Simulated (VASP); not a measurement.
# TaN (P6_3mc) in VASP: a series of runs

TaN is run at these levels: PBE; tasks: single point.

Everything below comes from runs of VASP 6.6.1. Logs are shortened: lines on timing, memory, paths and dates and some standing lists are left out, and cuts for length are marked.

## 1. The cell of the first run

It takes space group P6_3mc (No. 186, hexagonal). The conventional cell has a = 3.084 Å, b = 3.084 Å, c = 5.024 Å, α = 90.00°, β = 90.00°, γ = 120.00°. Within 2.5 Å of Ta (site symmetry 3m) lie 4 N at 1.89 Å. N (site symmetry 3m) has 4 Ta at 1.89 Å within 2.5 Å.

## 2. Single point, PBE

INCAR

```
SYSTEM = TaN
ALGO = Normal
EDIFF = 1E-6
ENCUT = 600
GGA = PE
GGA_COMPAT = .False.
ISIF = 2
ISMEAR = 0
LASPH = .True.
LCHARG = .False.
LREAL = .False.
LWAVE = .False.
NBANDS = 24
NELM = 120
PREC = Accurate
SIGMA = 0.1
```

KPOINTS

```
k-points
0
Gamma
  6 6 4
  0 0 0
```

POSCAR

```
TaN
1.0
    3.0837790087      0.0000000000      0.0000000000
   -1.5418895044      2.6706309612      0.0000000000
    0.0000000000      0.0000000000      5.0236770767
Ta N
2 2
Direct
    0.3333333333      0.6666666667     -0.0008683109
    0.6666666667      0.3333333333      0.4991316891
    0.3333333333      0.6666666667      0.3758683109
    0.6666666667      0.3333333333      0.8758683109
```

Potentials or basis: VASP PAW PBE potentials, release 64 (Ta_pv, N).

Command:

```console
$ cat potpaw_PBE.64/Ta_pv/POTCAR potpaw_PBE.64/N/POTCAR > POTCAR
$ mpirun -np 1 vasp_std > vasp.out
```

OUTCAR:

```text
SYSTEM = TaN
   EDIFF = 1E-6
   ENCUT = 600
   GGA = PE
   ISIF = 2
   ISMEAR = 0
   LASPH = .True.
   LREAL = .False.
   NELM = 120
   PREC = Accurate

 ion  position               nearest neighbor table
   1  0.333  0.667  0.999-   4 1.89   4 1.89   4 1.89   3 1.89   2 3.08   2 3.08   2 3.08   2 3.08
                             2 3.08   2 3.08
   2  0.667  0.333  0.499-   3 1.89   3 1.89   3 1.89   4 1.89   1 3.08   1 3.08   1 3.08   1 3.08
                             1 3.08   1 3.08
   3  0.333  0.667  0.376-   2 1.89   2 1.89   2 1.89   1 1.89
   4  0.667  0.333  0.876-   1 1.89   1 1.89   1 1.89   2 1.89

  LATTYP: Found a hexagonal cell.
 ALAT       =     3.0837790087
 C/A-ratio  =     1.6290652030

  Lattice vectors:

 A1 = (   3.0837790087,   0.0000000000,   0.0000000000)
 A2 = (  -1.5418895044,   2.6706309612,   0.0000000000)
 A3 = (   0.0000000000,   0.0000000000,   5.0236770767)

Analysis of symmetry for initial positions (statically):
=====================================================================
 Subroutine PRICEL returns:
 Original cell was already a primitive cell.

 Routine SETGRP: Setting up the symmetry group for a
 hexagonal supercell.

 Subroutine GETGRP returns: Found 12 space group operations
 (whereof  6 operations were pure point group operations)
 out of a pool of 24 trial point group operations.

The static configuration has the point symmetry C_3v.
 The point group associated with its full space group is C_6v.

Analysis of symmetry for dynamics (positions and initial velocities):
=====================================================================
 Subroutine PRICEL returns:
 Original cell was already a primitive cell.

 Routine SETGRP: Setting up the symmetry group for a
 hexagonal supercell.

 Subroutine GETGRP returns: Found 12 space group operations
 (whereof  6 operations were pure point group operations)
 out of a pool of 24 trial point group operations.

The dynamic configuration has the point symmetry C_3v.
 The point group associated with its full space group is C_6v.

 Subroutine INISYM returns: Found 12 space group operations
 (whereof  6 operations are pure point group operations),
 and found     1 'primitive' translations

----------------------------------------------------------------------------------------

                                     Primitive cell
[... 89 lines left out ...]
   ENCUT  =  600.0 eV  44.10 Ry    6.64 a.u.   6.16  6.16 10.03*2*pi/ulx,y,z
   NELM   =    120;   NELMIN=  2; NELMDL= -5     # of ELM steps
   EDIFF  = 0.1E-05   stopping-criterion for ELM
   LREAL  =      F    real-space projection
   EDIFFG = 0.1E-04   stopping-criterion for IOM
   NSW    =      0    number of steps for IOM
   IBRION =     -1    ionic relax: 0-MD 1-quasi-New 2-CG
   NFREE  =      0    steps in history (QN), initial steepest desc. (CG)
   ISIF   =      2    stress and relaxation
   ISYM   =      2    0-nonsym 1-usesym 2-fastsym
   POTIM  = 0.5000    time-step for ionic-motion
   TEBEG  =    0.0;   TEEND  =   0.0 temperature during run
   PSTRESS=    0.0 pullay stress
   NELECT =      32.0000    total number of electrons
   NUPDOWN=      -1.0000    fix difference up-down
   EMIN   =  10.00;   EMAX   =-10.00  energy-range for DOS
   EFERMI =   0.00;   METHOD = LEGACY
   ISMEAR =     0;   SIGMA  =   0.10  broadening in eV -4-tet -1-fermi 0-gaus
   EFERMI_NEDOS =   21; number of points for ismear=-14 and -15
   IALGO  =     38    algorithm
   IMIX   =      4    mixing-type and parameters
     AMIX     =   0.40;   BMIX     =  1.00
     AMIX_MAG =   1.60;   BMIX_MAG =  1.00
  volume/ion in A,a.u.               =      10.34        69.80
  Fermi-wavevector in a.u.,A,eV,Ry     =   1.502745  2.839776 30.725243  2.258242
  Thomas-Fermi vector in A             =   2.613945
   LORBIT       =      0    0 simple, 1 ext, 2 COOP (PROOUT), +10 PAW based schemes
   GGA     = PE    functional components
   LHFCALC =     F    Hartree Fock is set to
   AEXX    =    0.0000 exact exchange contribution
   IVDW    =     0    specifies the selected vdW correction
   LEPSILON=     F    determine dielectric tensor
   LRPA    =     F    only Hartree local field effects (RPA)
 non-spin polarized calculation
 Gauss-broadening in eV      SIGMA  =   0.10
  energy-cutoff  :      600.00
  volume of cell :       41.37
 maximum number of plane-waves:      1398
 NGX is ok and might be reduce to    28

 number of electron      32.0000002 magnetization

 Free energy of the ion-electron system (eV)
  ---------------------------------------------------
  ext. energy  EPLUGINS =         0.00000000
  ---------------------------------------------------
  free energy    TOTEN  =       -39.02340762 eV

  energy without entropy =      -39.01263681  energy(sigma->0) =      -39.01802221

 E-fermi :   9.3892     XC(G=0): -13.3303

 val. band max:        9.3373355813   @ k =   0.3333  -0.0000   0.0000
 cond. band min:       9.3915892896   @ k =   0.3333   0.1667   0.0000
 fundamental gap:      0.0542537083
 Fermi energy:         9.3892295039

 k-point     1 :       0.0000    0.0000    0.0000
  band No.  band energies     occupation
      1     -26.7345      2.00000
      2     -25.6876      2.00000
      3     -25.6876      2.00000
      4     -25.5409      2.00000
      5     -25.5221      2.00000
      6     -25.5221      2.00000
[... 556 lines left out ...]
     23      16.6084      0.00000
     24      16.6084      0.00000

------------------------ aborting loop because EDIFF is reached ----------------------------------------

  FORCE on cell =-STRESS in cart. coord.  units (eV):
  Direction    XX          YY          ZZ          XY          YZ          ZX
  --------------------------------------------------------------------------------------
  -------------------------------------------------------------------------------------
  Total       29.3017744     29.3017744     29.1195822     -0.0000000     -0.0000000      0.0000000
  in kB     1134.7120337   1134.7120338   1127.6566356     -0.0000000     -0.0000000      0.0000000
  external PRESSURE =    1132.3602344 kB  Pullay stress =       0.0000000 kB

 VOLUME and BASIS-vectors are now :
 -----------------------------------------------------------------------------
  energy-cutoff  :      600.00
  volume of cell :       41.37
      direct lattice vectors                 reciprocal lattice vectors
     3.083779009  0.000000000  0.000000000     0.324277452  0.187221674  0.000000000
    -1.541889504  2.670630961  0.000000000     0.000000000  0.374443349  0.000000000
     0.000000000  0.000000000  5.023677077     0.000000000  0.000000000  0.199057381

 POSITION                                       TOTAL-FORCE (eV/Angst)
 -----------------------------------------------------------------------------------
     -0.00000      1.78042      5.01931        -0.000000      0.000000      1.638385
      1.54189      0.89021      2.50748         0.000000      0.000000      1.638385
     -0.00000      1.78042      1.88824        -0.000000      0.000000     -1.638385
      1.54189      0.89021      4.40008        -0.000000     -0.000000     -1.638385
 -----------------------------------------------------------------------------------
    total drift:                               -0.000000      0.000000      0.000919

  FREE ENERGIE OF THE ION-ELECTRON SYSTEM (eV)
  ---------------------------------------------------
  free  energy   TOTEN  =       -39.0234076212 eV

  energy  without entropy=      -39.0126368085  energy(sigma->0) =      -39.01802221
```

Wall time 31 s (1 thread of Intel Xeon Platinum 8259CL at 2.50GHz (Skylake/Cascade Lake), shared host); peak memory 0.17 GiB.

Results:

```
Free energy            : -39.0234 eV
Pressure               : 113.2 GPa
Largest force          : 1.638 eV/Å
Band gap on the k mesh : zero (bands 16 and 17 overlap by 2.70 eV)
```

Forces in eV/Å, atoms in the order of the input:
```
Ta   0.000  0.000  1.638
Ta   0.000  0.000  1.638
N    0.000  0.000 -1.638
N    0.000  0.000 -1.638
```

Stress tensor (GPa, compression positive):
```
113.47   0.00   0.00
  0.00 113.47   0.00
  0.00   0.00 112.77
```

Caveat: the k points lie up to 0.39 Å⁻¹ apart, too coarse for converged energies and pressures of a metal; spin-orbit coupling is left out, which moves the levels of the heavy elements; forces of over 1 eV/Å act on the atoms, so gaps and moduli don't describe the material at rest.

## 3. Single point, PBE, collinear spin

INCAR

```
SYSTEM = TaN
PREC     = Accurate       ! precision mode
ENCUT    = 600            ! plane-wave cutoff, eV
EDIFF    = 1E-6           ! SCF threshold, eV
ISMEAR   = 0              ! smearing method
SIGMA    = 0.1            ! smearing width, eV
LREAL    = .FALSE.        ! projectors in reciprocal space
LASPH    = .TRUE.         ! aspherical terms in the spheres
NELM     = 200            ! most SCF steps
ALGO     = Normal         ! electronic algorithm
ISIF     = 2              ! what is computed and relaxed
LWAVE    = .FALSE.        ! write WAVECAR
LCHARG   = .FALSE.        ! write CHGCAR
ISPIN    = 2              ! spin polarisation
MAGMOM   = 1 1 0 0        ! initial moments
LORBIT   = 11             ! projections on sites
LMAXMIX  = 4              ! l up to which the mixer works
GGA      = PE             ! functional
NBANDS   = 28             ! bands
GGA_COMPAT= .FALSE.
```

KPOINTS

```
regular mesh
0
G
  6 6 4
  0 0 0
```

POSCAR is that of step 2.

Potentials or basis: VASP PAW PBE potentials, release 64 (Ta_pv, N).

Command:

```console
$ cat potpaw_PBE.64/Ta_pv/POTCAR potpaw_PBE.64/N/POTCAR > POTCAR
$ mpirun -np 1 vasp_std > vasp.out
```

OUTCAR:

```text
SYSTEM = TaN
   PREC = Accurate
   ENCUT = 600
   EDIFF = 1E-6
   ISMEAR = 0
   LREAL = .FALSE.
   LASPH = .TRUE.
   NELM = 200
   ISIF = 2
   ISPIN = 2
   LORBIT = 11
   GGA = PE

 ion  position               nearest neighbor table
   1  0.333  0.667  0.999-   4 1.89   4 1.89   4 1.89   3 1.89   2 3.08   2 3.08   2 3.08   2 3.08
                             2 3.08   2 3.08
   2  0.667  0.333  0.499-   3 1.89   3 1.89   3 1.89   4 1.89   1 3.08   1 3.08   1 3.08   1 3.08
                             1 3.08   1 3.08
   3  0.333  0.667  0.376-   2 1.89   2 1.89   2 1.89   1 1.89
   4  0.667  0.333  0.876-   1 1.89   1 1.89   1 1.89   2 1.89

  LATTYP: Found a hexagonal cell.
 ALAT       =     3.0837790087
 C/A-ratio  =     1.6290652030

  Lattice vectors:
[... 1530 lines left out ...]
     0.000000000  0.000000000  5.023677077     0.000000000  0.000000000  0.199057381

 POSITION                                       TOTAL-FORCE (eV/Angst)
 -----------------------------------------------------------------------------------
     -0.00000      1.78042      5.01931        -0.000000     -0.000000      1.638174
      1.54189      0.89021      2.50748        -0.000000      0.000000      1.638174
     -0.00000      1.78042      1.88824        -0.000000     -0.000000     -1.638174
      1.54189      0.89021      4.40008         0.000000      0.000000     -1.638174
 -----------------------------------------------------------------------------------
    total drift:                               -0.000000      0.000000     -0.000318

  FREE ENERGIE OF THE ION-ELECTRON SYSTEM (eV)
  ---------------------------------------------------
  free  energy   TOTEN  =       -39.0234076309 eV

  energy  without entropy=      -39.0126352415  energy(sigma->0) =      -39.01802144

 total charge

# of ion       s       p       d       tot
------------------------------------------
    1        0.389   6.382   2.899   9.669
    2        0.389   6.382   2.899   9.669
    3        1.287   2.720   0.000   4.007
    4        1.287   2.720   0.000   4.007
--------------------------------------------------
tot          3.352  18.203   5.797  27.353

 magnetization (x)

# of ion       s       p       d       tot
------------------------------------------
    1        0.000  -0.000  -0.000  -0.000
    2        0.000  -0.000  -0.000  -0.000
    3        0.000  -0.000   0.000  -0.000
    4        0.000  -0.000   0.000  -0.000
--------------------------------------------------
tot          0.000  -0.000  -0.000  -0.000
```

Run time: 87 s. Hardware: 1 thread of Intel Xeon Platinum 8259CL at 2.50GHz (Skylake/Cascade Lake), shared host; peak memory 0.22 GiB.

What came out:

* Free energy: -39.0234 eV
* Pressure: 113.2 GPa
* Largest force: 1.638 eV/Å
* Band gap on the k mesh: zero (filled and empty bands overlap)
* Net moment: 0.00 μB per cell
* Valence electrons inside the program's atomic spheres: Ta 9.67; N 4.01

Forces in eV/Å, atoms in the order of the input:
```
Ta   0.000  0.000  1.638
Ta   0.000  0.000  1.638
N    0.000  0.000 -1.638
N    0.000  0.000 -1.638
```

Stress tensor (GPa, compression positive):
```
113.48   0.00   0.00
  0.00 113.48   0.00
  0.00   0.00 112.77
```

Caveat: the k points lie up to 0.39 Å⁻¹ apart, too coarse for converged energies and pressures of a metal; spin-orbit coupling is left out, which moves the levels of the heavy elements; forces of over 1 eV/Å act on the atoms, so gaps and moduli don't describe the material at rest.

The gap in the log of VASP goes by the Fermi energy; the results here count the filled bands.